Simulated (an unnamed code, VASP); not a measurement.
**WSe2: VASP beside the unnamed code**

```xyz
6
Lattice="3.2242 0.0000 0.0000 -1.6121 2.7922 0.0000 0.0000 0.0000 12.9700" Properties=species:S:1:pos:R:3 pbc="T T T"
W     0.0000    1.8615    3.2425
W     1.6121    0.9307    9.7275
Se    0.0000    1.8615    8.0544
Se    1.6121    0.9307    1.5694
Se    0.0000    1.8615   11.4006
Se    1.6121    0.9307    4.9156
```

Change from the starting cell: equal xx and yy strain of -2 %.

Alike in both runs: task single point; functional PBE; k mesh 11 × 11 × 3; occupations fermi-dirac, width 0.08 eV; no spin polarisation.

|  | VASP | unnamed code |
| --- | --- | --- |
| version | VASP 6.6.1 | unnamed code |
| potentials or method | VASP PAW PBE potentials, release 64 (W_sv, Se), cutoff 500 eV | all-electron LAPW, scalar-relativistic |

```tsv
	VASP	unnamed code	unnamed code less VASP
pressure (GPa)	10.2	9.9	-0.35
traceless stress, the component that is largest in VASP (GPa)	-0.72	-0.82	-0.101
rms of the force components (eV/Å)	0.326	0.301	-0.0249
```

Atom by atom the forces differ by 0.025 eV/Å (rms over components). The unnamed code ran all-electron here, and VASP with PAW potentials.

Neither program's run includes spin-orbit coupling.

Cost of the runs:

|  | VASP | unnamed code |
| --- | --- | --- |
| wall time | not given | 128 s |
| run on | 1 core | 2 threads |
| processor | Intel Xeon 8259CL | AMD EPYC 7R43 (Zen 3) |
| launch command | `mpirun -np 1 vasp_std > vasp.out` | `dft run input.yaml --threads 2 --pin off --max-ram 6144MiB --backend cpu --events-out ev --progress --plain --runs-dir out` |

Each run was timed once on a shared host, so it is rough. A time includes anything else that the run computed. The unnamed code was a development build. These times show the scale of the cost.
